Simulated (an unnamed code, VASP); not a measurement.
# Two plane-wave programs on BaTe

```
Ba Te
1.0
     4.82247    0.00000    0.00000
     0.00000    4.82247    0.00000
     0.00000    0.00000   27.23000
Ba Te
4 4
Direct
  0.50000 0.50000 0.31216
  0.00000 0.00000 0.43739
  0.50000 0.50000 0.56874
  0.00000 0.00000 0.69602
  0.00000 0.00000 0.31216
  0.50000 0.50000 0.43739
  0.00000 0.00000 0.56806
  0.50000 0.50000 0.69917
```

Alike in both runs: task single point; functional PBE; k mesh 12 × 12 × 1; occupations gaussian, width 0.05 eV; no spin polarisation.

```csv
,VASP,unnamed code
version,VASP 6.6.1,unnamed code
potentials or method,"VASP PAW PBE potentials, release 64 (Ba_sv, Te)","scalar-relativistic, plane waves, PAW"
plane-wave cutoff (eV),400,420
valence electrons in the cell,64,104
```

|  | VASP | unnamed code | unnamed code less VASP |
| --- | --- | --- | --- |
| gap on the k mesh at the Fermi level (eV) | 1.41 | 1.50 | +0.087 |
| rms of the force components (eV/Å) | 0.086 | 0.077 | -0.0085 |

With one functional, cell and mesh, what is left measures potentials, basis and numerics. VASP's potentials hold 64 valence electrons a cell and the unnamed code's 104, so a difference there can come from the potentials and not from the codes. The unnamed code's warnings: xc potential rough in thin density.

Spin-orbit coupling is off throughout.

Time and hardware:

- unnamed code: 194 s of wall time on 1 thread of an Arm Neoverse V1, started by `dft run input.yaml --threads 1 --pin off --max-ram 2211MiB --backend cpu --events-out ev --progress --plain --runs-dir out`.

Each run was timed once on a host shared with other jobs, which can slow it. A run may also have computed things that aren't shown. The unnamed code was a development build.
